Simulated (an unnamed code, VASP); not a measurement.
Two plane-wave programs on Cs

POSCAR

```
Cs
1.0
   -2.4343360000      2.4343360000      2.0082500000
    2.4343360000     -2.4343360000      2.0082500000
    2.4343360000      2.4343360000     -2.0082500000
Cs
1
Direct
    0.0000000000      0.0000000000      0.0000000000
```

INCAR.step1

```
SYSTEM = Cs
  ALGO = Normal
  EDIFF = 1E-5
  ENCUT = 550
  GGA = PE
  GGA_COMPAT = .FALSE.
  ISMEAR = -1
  LASPH = .TRUE.
  LCHARG = .FALSE.
  LREAL = .FALSE.
  LWAVE = .TRUE.
  NBANDS = 10
  NELM = 120
  PREC = Accurate
  SIGMA = 0.1
```

Contents of INCAR.step2:

```
SYSTEM = Cs
  ALGO = Normal
  EDIFF = 1E-6
  ENCUT = 550
  GGA_COMPAT = .FALSE.
  ISIF = 2
  ISMEAR = -1
  ISTART = 1
  LASPH = .TRUE.
  LCHARG = .FALSE.
  LMIXTAU = .TRUE.
  LREAL = .FALSE.
  LWAVE = .FALSE.
  METAGGA = R2SCAN
  NBANDS = 10
  NELM = 120
  PREC = Accurate
  SIGMA = 0.1
```

File KPOINTS:

```
k-points
0
G
  6 6 6
  0 0 0
```

Input for the unnamed code:

```yaml
crystal:
  lattice:
    - [-2.434336, 2.434336, 2.00825]
    - [2.434336, -2.434336, 2.00825]
    - [2.434336, 2.434336, -2.00825]
  atoms:
    - { symbol: Cs, position: [0.0, 0.0, 0.0] }
  symmetry: { tolerance: 0.0003 }
kpoints:
  mp_grid: { grid: [6, 6, 6], shift: [0, 0, 0] }
magnetization:
  spin_polarized: false
scf:
  occupations: { method: fermi_dirac }
hamiltonian:
  pseudopotentials: { kind: paw }
  xc: r2scan
basis:
  ecutwfc: 500
output:
  forces: true
  stress: true
  eigenvalues: true
  write_density: true
  write_potential: true
  elf: true
  volumetric_format: npy
```

Alike in both runs: task single point; functional r2SCAN; k mesh 6 × 6 × 6; no spin polarisation.

|  | VASP | unnamed code |
| --- | --- | --- |
| version | VASP 6.6.1 | unnamed code |
| potentials or method | VASP PAW PBE potentials, release 64 (Cs_sv) | PAW plane waves |
| plane-wave cutoff (eV) | 550 | 500 |
| occupations | fermi-dirac, width 0.1 eV | fermi-dirac |
| valence electrons in the cell | 9 | 9 |

|  | VASP | unnamed code | unnamed code less VASP |
| --- | --- | --- | --- |
| gap on the k mesh at the Fermi level (eV) | none | none | - |
| pressure (GPa) | 5.3 | 5.2 | -0.11 |
| traceless stress, the component that is largest in VASP (GPa) | -0.37 | -0.39 | -0.022 |

VASP's potentials were made for PBE, not for r2SCAN. A gap of «none» marks a metal or a gap that the smearing closes.

Spin-orbit coupling is off throughout.

Run times:

- unnamed code: 3.2 s of wall time on 1 thread of an Arm Neoverse V2, started by `dft run input.yaml --threads 1 --pin off --max-ram 2560MiB --backend cpu --events-out ev --progress --plain --runs-dir out`.

Each time is that of a single run on a shared host, so it is rough. A time includes anything else that the run computed. The unnamed code was a development build.
